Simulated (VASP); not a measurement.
Write the native input for VASP 6.6.1 that does the following.

| Property | Result |
| --- | --- |
| Task | single point |
| Functional | PBEsol |
| Dispersion | D3(BJ) |
| Potentials or basis | VASP PAW PBE potentials, release 64 (S, Mo_sv, Se) |
| Cutoff | 400 eV |
| k mesh | 12 × 12 × 1 |
| Occupations | gaussian, width 0.04 eV |
| Spin | no spin polarisation |
| Dipole correction | yes |
| Further INCAR settings | ALGO = Normal; EDIFF = 1e-06; NBANDS = 35; NELMDL = -8 |

The structure of Mo2SeS3 (an interface model) lies in POSCAR:

```
Mo2SeS3
1.0
    3.1462484848      0.0000000000      0.0000000000
   -1.5731242424      2.7247311145      0.0000000000
    0.0000000000      0.0000000000     24.5200000000
S Mo Se
3 2 1
Direct
    0.6666666667      0.3333333333      0.3125947538
    0.6666666667      0.3333333333      0.4391559017
    0.0000000000      0.0000000000      0.6885903808
    0.3333333333      0.6666666667      0.3759764377
    0.3333333333      0.6666666667      0.6257005672
    0.0000000000      0.0000000000      0.5559428071
```

One way to write it, as run:

INCAR

```
SYSTEM = Mo2SeS3
PREC = Accurate
ENCUT = 400
EDIFF = 1E-6
ISMEAR = 0
SIGMA = 0.04
LREAL = .FALSE.
LASPH = .TRUE.
NELM = 120
ALGO = Normal
ISIF = 2
LWAVE = .FALSE.
LCHARG = .TRUE.
LDIPOL = .TRUE.
IDIPOL = 3
DIPOL = 0.5 0.5 0.500
GGA = PS
IVDW = 12
LELF = .TRUE.
LVHAR = .TRUE.
LVACPOTAV = .TRUE.
NBANDS = 35
GGA_COMPAT = .FALSE.
NELMDL = -8
```

KPOINTS

```
Automatic mesh
0
G
  12 12 1
  0 0 0
```

Potentials or basis: VASP PAW PBE potentials, release 64 (S, Mo_sv, Se).

Command:

```console
$ cat potpaw_PBE.64/S/POTCAR potpaw_PBE.64/Mo_sv/POTCAR potpaw_PBE.64/Se/POTCAR > POTCAR
$ mpirun -np 1 vasp_std > vasp.out
```

It gave:

```yaml
Largest_force: 0.052 eV/Å
Band_gap_on_the_k_mesh: 1.06 eV (least direct gap 1.20 eV)
Dispersion_energy_per_atom: -0.334 eV
```

Caveat: the PAW data sets were made with another functional, which shifts forces and pressure a little.

It took 3.2 min on 1 thread of Intel Xeon 8481C, on a shared host, peak memory 0.33 GiB.
